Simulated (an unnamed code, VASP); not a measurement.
**Two plane-wave programs on Bi2Se3**

```
Bi Se
1.0
     2.09458    1.07515   11.08731
    -2.09458    1.07515   11.08731
     0.00000   -2.56373   11.13491
Bi Se
2 3
Direct
  0.39812 0.39812 0.37921
  0.60188 0.60188 0.62079
  0.00000 0.00000 0.00000
  0.21643 0.21643 0.25097
  0.78357 0.78357 0.74903
```

Change from the starting cell: strain along c alone, the other axes held, atoms relaxed: +6.0 %.

Alike in both runs: functional PBE; k mesh 6 × 6 × 6; occupations gaussian, width 0.02 eV; no spin polarisation.

The unnamed code relaxed the structure, and its values are those at the end. VASP's run is a single point on that final structure, the one shown.

|  | VASP | unnamed code |
| --- | --- | --- |
| version | VASP 6.6.1 | unnamed code |
| potentials or method | VASP PAW PBE potentials, release 64 (Bi_d, Se) | scalar-relativistic, plane waves, PAW |
| plane-wave cutoff (eV) | 520 | 420 |
| valence electrons in the cell | 48 | 78 |

|  | VASP | unnamed code | unnamed code less VASP |
| --- | --- | --- | --- |
| gap on the k mesh at the Fermi level (eV) | 0.78 | 0.78 | +0.003 |
| least direct gap on the mesh (eV) | 0.97 | 0.97 | -0.001 |
| pressure (GPa) | -0.2 | -0.2 | -0.01 |

The functional is the same, so the differences come from potentials, cutoffs and numerics. VASP's potentials hold 48 valence electrons a cell and the unnamed code's 78, so a difference there can come from the potentials and not from the codes. The unnamed code's warnings: stress scf threshold loose.

Spin-orbit coupling is off throughout.

Run times:

|  | unnamed code | VASP |
| --- | --- | --- |
| wall time | 98 s | not given |
| run on | 1 thread | 1 core |
| processor | Arm Neoverse V2 | AMD EPYC 9R45 (Zen 5) |
| launch command | `dft run input.yaml --threads 1 --pin off --max-ram 2560MiB --backend cpu --events-out ev --progress --plain --runs-dir out` | `mpirun -np 1 vasp_std > vasp.out` |

Each time is that of a single run on a shared host, so it is rough. The unnamed code's time covers its whole relaxation, of 4 steps. The unnamed code was a development build. These times show the scale of the cost.
